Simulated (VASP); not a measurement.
# I (Im-3m) in VASP: further runs

I is run at these levels: PBE; tasks: single point, relaxation of cell and atoms.

Everything below comes from runs of VASP 6.6.1. Logs are shortened: lines on timing, memory, paths and dates and some standing lists are left out, and cuts for length are marked.

## 1. The cell of the first run

It takes space group Im-3m (No. 229, cubic). Conventional cell: a = 4.152 Å, b = 4.152 Å, c = 4.152 Å, α = 90.00°, β = 90.00°, γ = 90.00°. Within 4.7 Å of I (site symmetry m-3m) lie 14 I at 3.60 to 4.15 Å.

## 2. Single point, PBE

The input, INCAR:

```
SYSTEM = I
ALGO = Normal
EDIFF = 1E-6
ENCUT = 520
GGA = PE
ISIF = 2
ISMEAR = -1
LASPH = .True.
LCHARG = .False.
LREAL = .False.
LWAVE = .False.
NBANDS = 10
NELM = 80
PREC = Accurate
SIGMA = 0.02
```

The input, KPOINTS:

```
k-points
0
Gamma
  15 15 15
  0 0 0
```

The input, POSCAR:

```
I
1.0
    2.0759670597      2.0759670597      2.0759670597
   -2.0759670597      2.0759670597      2.0759670597
   -2.0759670597     -2.0759670597      2.0759670597
I
1
Direct
    0.0000000000      0.0000000000      0.0000000000
```

Potentials or basis: VASP PAW PBE potentials, release 64 (I).

Command:

```console
$ cat potpaw_PBE.64/I/POTCAR > POTCAR
$ mpirun -np 1 vasp_std > vasp.out
```

OUTCAR:

```text
SYSTEM = I
   EDIFF = 1E-6
   ENCUT = 520
   GGA = PE
   ISIF = 2
   ISMEAR = -1
   LASPH = .True.
   LREAL = .False.
   NELM = 80
   PREC = Accurate

 ion  position               nearest neighbor table
   1  0.000  0.000  0.000-

  LATTYP: Found a body centered cubic cell.
 ALAT       =     4.1519341194

  Lattice vectors:

 A1 = (   2.0759670597,  -2.0759670597,  -2.0759670597)
 A2 = (   2.0759670597,   2.0759670597,   2.0759670597)
 A3 = (  -2.0759670597,  -2.0759670597,   2.0759670597)

Analysis of symmetry for initial positions (statically):
=====================================================================
 Subroutine PRICEL returns:
 Original cell was already a primitive cell.

 Routine SETGRP: Setting up the symmetry group for a
 body centered cubic supercell.

 Subroutine GETGRP returns: Found 48 space group operations
 (whereof 48 operations were pure point group operations)
 out of a pool of 48 trial point group operations.

The static configuration has the point symmetry O_h .

Analysis of symmetry for dynamics (positions and initial velocities):
=====================================================================
 Subroutine PRICEL returns:
 Original cell was already a primitive cell.

 Routine SETGRP: Setting up the symmetry group for a
 body centered cubic supercell.

 Subroutine GETGRP returns: Found 48 space group operations
 (whereof 48 operations were pure point group operations)
 out of a pool of 48 trial point group operations.

The dynamic configuration has the point symmetry O_h .

 Subroutine INISYM returns: Found 48 space group operations
 (whereof 48 operations are pure point group operations),
 and found     1 'primitive' translations

----------------------------------------------------------------------------------------

                                     Primitive cell

  volume of cell :      35.7867

  direct lattice vectors                    reciprocal lattice vectors
     2.075967060  2.075967060  2.075967060     0.240851606  0.000000000  0.240851606
    -2.075967060  2.075967060  2.075967060    -0.240851606  0.240851606  0.000000000
    -2.075967060 -2.075967060  2.075967060     0.000000000 -0.240851606  0.240851606

  length of vectors
     3.595680422  3.595680422  3.595680422     0.340615607  0.340615607  0.340615607

  position of ions in fractional coordinates (direct lattice)
     0.000000000  0.000000000  0.000000000

  ion indices of the primitive-cell ions
   primitive index   ion index
                 1           1

----------------------------------------------------------------------------------------

 KPOINTS: k-points

Automatic generation of k-mesh.
 Grid dimensions read from file:
 generate k-points for:   15   15   15

 Generating k-lattice:

  Cartesian coordinates                     Fractional coordinates (reciprocal lattice)
     0.016056774  0.000000000  0.016056774     0.066666667  0.000000000  0.000000000
    -0.016056774  0.016056774  0.000000000     0.000000000  0.066666667  0.000000000
     0.000000000 -0.016056774  0.016056774     0.000000000  0.000000000  0.066666667

  Length of vectors
     0.022707707  0.022707707  0.022707707

  Shift w.r.t. Gamma in fractional coordinates (k-lattice)
     0.000000000  0.000000000  0.000000000

 Subroutine IBZKPT returns following result:
 ===========================================

 Found    120 irreducible k-points:

 Following reciprocal coordinates:
            Coordinates               Weight
  0.000000  0.000000  0.000000      1.000000
  0.066667  0.000000  0.000000     12.000000
  0.133333  0.000000  0.000000     12.000000
  0.200000  0.000000  0.000000     12.000000
  0.266667  0.000000  0.000000     12.000000
  0.333333  0.000000  0.000000     12.000000
[... 16 lines left out ...]
 -0.466667  0.200000  0.000000     48.000000
 -0.400000  0.200000  0.000000     24.000000
 [... further k-points ...]
   k-points           NKPTS =    120   k-points in BZ     NKDIM =    120   number of bands    NBANDS=     10
   number of dos      NEDOS =    301   number of ions     NIONS =      1
   total plane-waves  NPLWV =  21952
   dimension x,y,z NGX =    28 NGY =   28 NGZ =   28
   dimension x,y,z NGXF=    56 NGYF=   56 NGZF=   56
   ions per type =               1
   NGX,Y,Z   is equivalent  to a cutoff of  12.95, 12.95, 12.95 a.u.
   NGXF,Y,Z  is equivalent  to a cutoff of  25.89, 25.89, 25.89 a.u.
 SYSTEM =  I
   PREC   = accura    normal or accurate (medium, high low for compatibility)
   ISTART =      0    job   : 0-new  1-cont  2-samecut
   ICHARG =      2    charge: 1-file 2-atom 10-const
   ISPIN  =      1    spin polarized calculation?
   LNONCOLLINEAR =      F non collinear calculations
   LSORBIT =      F    spin-orbit coupling
   LASPH  =      T    aspherical Exc in radial PAW
   ENCUT  =  520.0 eV  38.22 Ry    6.18 a.u.   6.69  6.69  6.69*2*pi/ulx,y,z
   NELM   =     80;   NELMIN=  2; NELMDL= -5     # of ELM steps
   EDIFF  = 0.1E-05   stopping-criterion for ELM
   LREAL  =      F    real-space projection
   EDIFFG = 0.1E-04   stopping-criterion for IOM
   NSW    =      0    number of steps for IOM
   IBRION =     -1    ionic relax: 0-MD 1-quasi-New 2-CG
   NFREE  =      0    steps in history (QN), initial steepest desc. (CG)
   ISIF   =      2    stress and relaxation
   ISYM   =      2    0-nonsym 1-usesym 2-fastsym
   POTIM  = 0.5000    time-step for ionic-motion
   TEBEG  =    0.0;   TEEND  =   0.0 temperature during run
   PSTRESS=    0.0 pullay stress
   NELECT =       7.0000    total number of electrons
   NUPDOWN=      -1.0000    fix difference up-down
   EMIN   =  10.00;   EMAX   =-10.00  energy-range for DOS
   EFERMI =   0.00;   METHOD = LEGACY
   ISMEAR =    -1;   SIGMA  =   0.02  broadening in eV -4-tet -1-fermi 0-gaus
   EFERMI_NEDOS =   21; number of points for ismear=-14 and -15
   IALGO  =     38    algorithm
   IMIX   =      4    mixing-type and parameters
     AMIX     =   0.40;   BMIX     =  1.00
     AMIX_MAG =   1.60;   BMIX_MAG =  1.00
  volume/ion in A,a.u.               =      35.79       241.50
  Fermi-wavevector in a.u.,A,eV,Ry     =   0.950314  1.795833 12.287372  0.903096
  Thomas-Fermi vector in A             =   2.078679
   LORBIT       =      0    0 simple, 1 ext, 2 COOP (PROOUT), +10 PAW based schemes
   GGA     = PE    functional components
   LHFCALC =     F    Hartree Fock is set to
   AEXX    =    0.0000 exact exchange contribution
   IVDW    =     0    specifies the selected vdW correction
   LEPSILON=     F    determine dielectric tensor
   LRPA    =     F    only Hartree local field effects (RPA)
 non-spin polarized calculation
  energy-cutoff  :      520.00
  volume of cell :       35.79
 maximum number of plane-waves:       975
   NGX = 13   NGY = 13   NGZ = 13

 number of electron       7.0000001 magnetization

 Free energy of the ion-electron system (eV)
  ---------------------------------------------------
  ext. energy  EPLUGINS =         0.00000000
  ---------------------------------------------------
  free energy    TOTEN  =        -1.05636627 eV

  energy without entropy =       -1.05359424  energy(sigma->0) =       -1.05498026

 E-fermi :   4.3679     XC(G=0):  -9.0084

 val. band max:        4.3459575075   @ k =  -0.4667   0.2000   0.0000
 cond. band min:       4.3778943621   @ k =  -0.4000   0.2667   0.0667
 fundamental gap:      0.0319368546
 Fermi energy:         4.3679123724

 k-point     1 :       0.0000    0.0000    0.0000
  band No.  band energies     occupation
      1      -9.0657      2.00000
      2       5.1592      0.00000
      3       5.1592      0.00000
      4       5.1592      0.00000
      5      11.2705      0.00000
      6      14.1038      0.00000
      7      14.1038      0.00000
      8      14.1038      0.00000
      9      16.3617      0.00000
     10      16.3617      0.00000

 k-point     2 :       0.0667    0.0000    0.0000
  band No.  band energies     occupation
      1      -9.0176      2.00000
      2       4.8158      0.00000
      3       5.0660      0.00000
      4       5.1460      0.00000
      5      11.5697      0.00000
      6      13.8507      0.00000
      7      13.9715      0.00000
      8      14.3296      0.00000
      9      15.7114      0.00000
     10      16.0624      0.00000

 k-point     3 :       0.1333    0.0000    0.0000
  band No.  band energies     occupation
      1      -8.8769      2.00000
      2       3.9805      2.00000
      3       4.8193      0.00000
      4       5.1083      0.00000
      5      12.0248      0.00000
      6      13.3200      0.00000
      7      13.7559      0.00000
      8      14.9730      0.00000
      9      15.5433      0.00000
     10      15.7360      0.00000

 k-point     4 :       0.2000    0.0000    0.0000
  band No.  band energies     occupation
      1      -8.6553      2.00000
      2       2.9533      2.00000
      3       4.4920      0.00403
      4       5.0514      0.00000
      5      11.7525      0.00000
      6      12.7648      0.00000
      7      14.2644      0.00000
      8      15.6076      0.00000
      9      15.9577      0.00000
     10      16.0035      0.00000
[... 222 lines left out ...]
 k-point    22 :       0.4667    0.2000   -0.0000
  band No.  band energies     occupation
      1      -7.7551      2.00000
      2       0.7728      2.00000
      3       2.7319      2.00000
      4       4.4131      0.18949
      5      11.4093      0.00000
      6      12.7130      0.00000
      7      15.1127      0.00000
      8      16.2189      0.00000
      9      18.4315      0.00000
     10      19.2871      0.00000

 k-point    23 :      -0.4667    0.2000    0.0000
  band No.  band energies     occupation
      1      -7.5705      2.00000
      2       0.4515      2.00000
      3       2.3965      2.00000
      4       4.3460      1.49967
      5      11.2562      0.00000
      6      12.8682      0.00000
      7      15.3027      0.00000
      8      16.4342      0.00000
      9      18.7698      0.00000
     10      20.0267      0.00000

 k-point    24 :      -0.4000    0.2000    0.0000
  band No.  band energies     occupation
      1      -7.5016      2.00000
      2       0.3347      2.00000
      3       2.2821      2.00000
      4       4.3230      1.80838
      5      11.2001      0.00000
      6      12.9338      0.00000
      7      15.5011      0.00000
      8      16.1699      0.00000
      9      19.5071      0.00000
     10      20.4688      0.00000

 [... further k-points ...]

------------------------ aborting loop because EDIFF is reached ----------------------------------------

  FORCE on cell =-STRESS in cart. coord.  units (eV):
  Direction    XX          YY          ZZ          XY          YZ          ZX
  --------------------------------------------------------------------------------------
  -------------------------------------------------------------------------------------
  Total       -0.0081058     -0.0081058     -0.0081058      0.0000000      0.0000000     -0.0000000
  in kB       -0.3629000     -0.3629000     -0.3629000      0.0000000      0.0000000     -0.0000000
  external PRESSURE =      -0.3629000 kB  Pullay stress =       0.0000000 kB

 VOLUME and BASIS-vectors are now :
 -----------------------------------------------------------------------------
  energy-cutoff  :      520.00
  volume of cell :       35.79
      direct lattice vectors                 reciprocal lattice vectors
     2.075967060  2.075967060  2.075967060     0.240851606  0.000000000  0.240851606
    -2.075967060  2.075967060  2.075967060    -0.240851606  0.240851606  0.000000000
    -2.075967060 -2.075967060  2.075967060     0.000000000 -0.240851606  0.240851606

 POSITION                                       TOTAL-FORCE (eV/Angst)
 -----------------------------------------------------------------------------------
      0.00000      0.00000      0.00000        -0.000000      0.000000      0.000000
 -----------------------------------------------------------------------------------
    total drift:                                0.000000      0.000000      0.000000

  FREE ENERGIE OF THE ION-ELECTRON SYSTEM (eV)
  ---------------------------------------------------
  free  energy   TOTEN  =        -1.0563662692 eV

  energy  without entropy=       -1.0535942437  energy(sigma->0) =       -1.05498026
```

Run time: 11 s. Hardware: 1 thread of Intel Xeon 6975P-C (Granite Rapids), shared host; peak memory 0.18 GiB.

Results:

```yaml
Free_energy: -1.0564 eV
Pressure: 0.0 GPa
Band_gap_on_the_k_mesh: zero (an odd number of electrons rules out a gap without spin polarisation)
```

Levels at points of the mesh, in eV from the Fermi level:
```csv
k point,band 2,band 3,band 4,band 5,band 6,band 7
"(0.00, 0.00, 0.00)",0.79,0.79,0.79,6.90,9.74,9.74
```

Caveat: spin-orbit coupling is left out, which moves the levels of the heavy elements; an odd number of electrons without spin polarisation forces a metal; a magnetic or distorted state may lie lower.

## 3. Relaxation of cell and atoms, PBE

This run uses another cell than the first one, of 32.73 Å³/atom.

The input, INCAR:

```
SYSTEM = I
PREC     = Accurate       ! precision mode
ENCUT    = 600            ! plane-wave cutoff, eV
EDIFF    = 1E-7           ! SCF threshold, eV
ISMEAR   = -1             ! smearing method
SIGMA    = 0.02           ! smearing width, eV
LREAL    = .False.        ! projectors in reciprocal space
LASPH    = .True.         ! aspherical terms in the spheres
NELM     = 80             ! most SCF steps
ALGO     = Normal         ! electronic algorithm
ISIF     = 3              ! what is computed and relaxed
LWAVE    = .False.        ! write WAVECAR
LCHARG   = .False.        ! write CHGCAR
GGA      = PE             ! functional
IBRION   = 2              ! ionic algorithm
NSW      = 80             ! ionic steps
EDIFFG   = -0.01          ! ionic threshold
```

The input, KPOINTS:

```
Automatic mesh
0
Gamma
  15 15 15
  0 0 0
```

The input, POSCAR:

```
I
1.0
    2.0150000000      2.0150000000      2.0150000000
   -2.0150000000      2.0150000000      2.0150000000
   -2.0150000000     -2.0150000000      2.0150000000
I
1
Direct
    0.0000000000      0.0000000000      0.0000000000
```

Potentials or basis: VASP PAW PBE potentials, release 64 (I).

Command:

```console
$ cat potpaw_PBE.64/I/POTCAR > POTCAR
$ mpirun -np 1 vasp_std > vasp.out
```

Run time: 31 s. Hardware: 1 thread of Intel Xeon 6975P-C (Granite Rapids), shared host; peak memory 0.18 GiB.

It converged, with:

* Free energy: -1.0562 eV
* Relaxed volume: 35.79 Å³/atom
* Relaxed cell: a = 3.596 Å, b = 3.596 Å, c = 3.596 Å, α = 70.53°, β = 109.47°, γ = 70.53°
* Space group after relaxing (to 0.1 Å): Im-3m (No. 229)
* Energy gained by relaxing: 23.0 meV/atom
* Ionic steps: 3
* Pressure after relaxing: 0.0 GPa
* Band gap on the k mesh: zero (an odd number of electrons rules out a gap without spin polarisation)

The path:
```csv
step,energy change (eV),largest force (eV/Å),pressure (GPa),volume (Å³)
1,0.0000,0.0000,2.67,32.73
2,-0.0227,0.0000,0.26,35.38
3,-0.0230,0.0000,-0.02,35.79
```

Final structure:
```cif
data_structure
_symmetry_space_group_name_H-M 'P 1'
_symmetry_Int_Tables_number 1
_cell_length_a 3.5958
_cell_length_b 3.5958
_cell_length_c 3.5958
_cell_angle_alpha 70.529
_cell_angle_beta 109.471
_cell_angle_gamma 70.529
_cell_volume 35.79
loop_
_atom_site_label
_atom_site_type_symbol
_atom_site_fract_x
_atom_site_fract_y
_atom_site_fract_z
_atom_site_occupancy
I1 I 0.00000 0.00000 0.00000 1
```

Levels at points of the mesh, in eV from the Fermi level:
| k point | band 1 | band 2 | band 3 | band 4 | band 5 | band 6 | band 7 |
| --- | --- | --- | --- | --- | --- | --- | --- |
| (0.00, 0.00, 0.00) | -13.43 | 0.79 | 0.79 | 0.79 | 6.90 | 9.74 | 9.74 |

Caveat: spin-orbit coupling is left out, which moves the levels of the heavy elements; an odd number of electrons without spin polarisation forces a metal; a magnetic or distorted state may lie lower.

The gap in the log of VASP goes by the Fermi energy; the results here count the filled bands.